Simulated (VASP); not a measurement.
A run of VASP 6.6.1 is set up as follows.

Contents of INCAR:

```
SYSTEM = Cd2SO
  ALGO = Normal
  EDIFF = 1E-6
  ENCUT = 600
  GGA = PS
  GGA_COMPAT = .False.
  ISIF = 2
  ISMEAR = -1
  ISPIN = 2
  LASPH = .True.
  LCHARG = .False.
  LORBIT = 11
  LREAL = .False.
  LWAVE = .False.
  MAGMOM = 0 0 0 0
  NBANDS = 30
  NELM = 200
  PREC = Accurate
  SIGMA = 0.02
```

The input KPOINTS:

```
k-points
0
Gamma
  4 4 4
  0 0 0
```

File POSCAR:

```
Cd2SO
1.0
    3.9189704289      0.0000000000      0.0000000000
    0.0000000000      3.9189704289      0.0000000000
    0.0000000000      0.0000000000      5.2880413861
O Cd S
1 2 1
Direct
    0.0000000000      0.0000000000      0.0000000000
    0.0000000000      0.5000000000      0.7968472649
    0.5000000000      0.0000000000      0.2031527351
    0.5000000000      0.5000000000      0.5000000000
```

Potentials or basis: VASP PAW PBE potentials, release 64 (O, Cd, S).

Command:

```console
$ cat potpaw_PBE.64/O/POTCAR potpaw_PBE.64/Cd/POTCAR potpaw_PBE.64/S/POTCAR > POTCAR
$ mpirun -np 1 vasp_std > vasp.out
```

Question: Predict the pressure.

Answer: -0.8 GPa.

Question: Predict the largest force.

Answer: 0.102 eV/Å.

Question: Predict the band gap on the k mesh.

Answer: Zero (filled and empty bands touch).

Question: What does it give for the net moment?

Answer: 0.00 μB per cell.

Forces on the atoms (eV/Å):
```
O    0.000  0.000  0.000
Cd   0.000  0.000 -0.102
Cd   0.000  0.000  0.102
S    0.000  0.000  0.000
```

Caveat: the k points lie up to 0.40 Å⁻¹ apart; semilocal functionals underestimate gaps, and a narrow one can read as zero; the PAW data sets were made with another functional, which shifts forces and pressure a little.

Time and hardware: the PBEsol single point behind this (4 atoms in its input) took 90 s of wall time on one MPI rank of Intel Xeon 8481C. The host was shared with other jobs, which can slow a run.
